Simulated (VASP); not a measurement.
Input of a VASP 6.6.1 run:

File INCAR:

```
SYSTEM = CoW3
ALGO = Normal
EDIFF = 1E-6
ENCUT = 520
GGA = PE
ISIF = 2
ISMEAR = -1
ISPIN = 2
LASPH = .TRUE.
LCHARG = .FALSE.
LMAXMIX = 4
LORBIT = 11
LREAL = .FALSE.
LWAVE = .FALSE.
MAGMOM = 3.2 0 0 0
NBANDS = 38
NELM = 150
PREC = Accurate
SIGMA = 0.1
```

KPOINTS

```
k-points
0
G
  6 6 6
  0 0 0
```

POSCAR

```
CoW3
1.0
    4.0088857351      0.0000000000      0.0000000000
    0.0000000000      4.0088857351      0.0000000000
    0.0000000000      0.0000000000      4.0088857351
Co W
1 3
Direct
    0.0000000000      0.0000000000      0.0000000000
    0.0000000000      0.5000000000      0.5000000000
    0.5000000000      0.0000000000      0.5000000000
    0.5000000000      0.5000000000      0.0000000000
```

Potentials or basis: VASP PAW PBE potentials, release 64 (Co, W_sv).

Run with:

```bash
$ cat potpaw_PBE.64/Co/POTCAR potpaw_PBE.64/W_sv/POTCAR > POTCAR
$ mpirun -np 1 vasp_std > vasp.out
```

(1) What does it give for the site moments?

(2) Predict the pressure.

(3) What does it give for the net moment?

Results:

(1) Co +0.67; W +0.01 μB.

(2) -18.5 GPa.

(3) 0.69 μB per cell.

Caveat: the cell stands under tension.

Timing: the PBE single point behind this (4 atoms in its input) took 2.1 min of wall time on one MPI rank of Intel Xeon Platinum 8488C (Sapphire Rapids). The host was shared with other jobs.
